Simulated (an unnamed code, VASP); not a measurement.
# One calculation of MnO2, two programs

INCAR

```
  PREC = Accurate
  ENCUT = 700
  EDIFF = 1E-6
  ISMEAR = 1
  SIGMA = 0.27211386245988
  LREAL = False
  LASPH = True
  NELM = 200
  ALGO = Normal
  ISIF = 2
  LWAVE = False
  LCHARG = True
  ISPIN = 2
  MAGMOM = 4 0 0
  LORBIT = 11
  LMAXMIX = 4
  GGA = PE
  LELF = True
  LVHAR = True
  NBANDS = 24
  GGA_COMPAT = False
```

The input KPOINTS:

```
regular mesh
0
Gamma
  6 6 6
```

File POSCAR:

```
MnO2
1.0
    1.4284348394      0.8247072390      4.5839315268
   -1.4284348394      0.8247072390      4.5839315268
    0.0000000000     -1.6494144781      4.5839315268
Mn O
1 2
Direct
    0.0000000000      0.0000000000      0.0000000000
    0.2643644900      0.2643644900      0.2643644900
    0.7356355100      0.7356355100      0.7356355100
```

Input for the unnamed code:

```yaml
crystal:
  lattice:
    - [1.4284348394, 0.824707239, 4.5839315268]
    - [-1.4284348394, 0.824707239, 4.5839315268]
    - [0.0, -1.6494144781, 4.5839315268]
  atoms:
    - { symbol: Mn, position: [0.0, 0.0, 0.0], spin: 4.0 }
    - { symbol: O, position: [0.26436449, 0.26436449, 0.26436449] }
    - { symbol: O, position: [0.73563551, 0.73563551, 0.73563551] }
basis: {}
kpoints:
  mp_grid: { grid: [6, 6, 6] }
hamiltonian:
  xc: pbe
scf:
  occupations: { method: methfessel_paxton, width: "0.02 Ry" }
  lower_state_search: "off"
output:
  forces: true
  stress: true
  eigenvalues: true
  populations: true
magnetization:
  spin_polarized: true
```

Alike in both runs: task single point; functional PBE; k mesh 6 × 6 × 6; collinear spin.

```csv
,VASP,unnamed code
version,VASP 6.6.1,unnamed code
potentials or method,"VASP PAW PBE potentials, release 64 (Mn_sv, O)","scalar-relativistic, plane waves, PAW"
plane-wave cutoff (eV),700,420
occupations,"methfessel-paxton of order 1, width 0.272114 eV",methfessel-paxton of order 1
valence electrons in the cell,27,27
```

The unnamed code gave:

```
gap on the k mesh at the Fermi level (eV)                     : 0.90
least direct gap on the mesh (eV)                             : 0.95
pressure (GPa)                                                : 5.0
traceless stress, the component that is largest in VASP (GPa) : -0.57
rms of the force components (eV/Å)                            : 0.101
net moment per atom (μB)                                      : 1.00
size of the moment on the site where the two differ most (μB) : 2.49
```

**Question.** Estimate VASP's values.

**Answer.** gap on the k mesh at the Fermi level (eV): 0.89; least direct gap on the mesh (eV): 0.93; pressure (GPa): 4.6; traceless stress, the component that is largest in VASP (GPa): -0.66; rms of the force components (eV/Å): 0.092; net moment per atom (μB): 1.00; size of the moment on the site where the two differ most (μB): 2.73.

Site moments also hang on the region over which each program counts them. Atom by atom the forces differ by 0.010 eV/Å (rms over components). The unnamed code's warnings: smearing energy in gap, stability check not made.

The k mesh is coarse, so the values compare programs but aren't converged.

Time and hardware:

- unnamed code: 4.8 s of wall time on 1 thread of an Intel Xeon Platinum 8259CL (Skylake/Cascade Lake), started by `dft run input.yaml --threads 1 --pin off --max-ram 1331MiB --backend cpu --events-out ev --progress --plain --runs-dir out`.

Each run was timed once on a shared host, so it is rough. A run may also have computed things that aren't shown. The unnamed code was a development build. These times show the scale of the cost.
